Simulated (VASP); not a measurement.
Runs of VASP 6.6.1 on BAs (rocksalt type). The structure is that of space group Fm-3m (No. 225), or close to it. The cells are those of the table. 

```tsv
cell	k mesh	gap on the mesh (eV)	pressure (GPa)
a = 2.782 Å, angles 60.0°, 2 atoms	18 × 18 × 18	none	(a)
a = 2.776 Å, angles 60.0°, 2 atoms	18 × 18 × 18	none	174.7
a = 3.262 Å, angles 60.0°, 2 atoms	16 × 16 × 16	none	0.4
a = 2.775 Å, angles 60.0°, 2 atoms	18 × 18 × 18	none	174.9
```

Alike in all rows: task single point; level PBE; potentials or basis VASP PAW PBE potentials, release 64 (B, As); no spin polarisation; cutoff (eV) 500; smearing fermi-dirac 0.05 eV.

Q: Fill in the values left out.

A: (a) 170.2.

Caveats: the cell stands under pressure (at least some runs).

A k mesh can miss the band edges, and the runs leave out spin-orbit coupling on As.

A gap of «none» marks levels without a gap at the run's occupations.

Run times: 4 timed runs behind this (PBE single point; inputs of 2 atoms) needed 11 to 14 s of wall time each, on one MPI rank of Intel Xeon Platinum 8488C (Sapphire Rapids). Launch command: `mpirun -np 1 vasp_std > vasp.out`. The hosts were shared, so the times are rough.
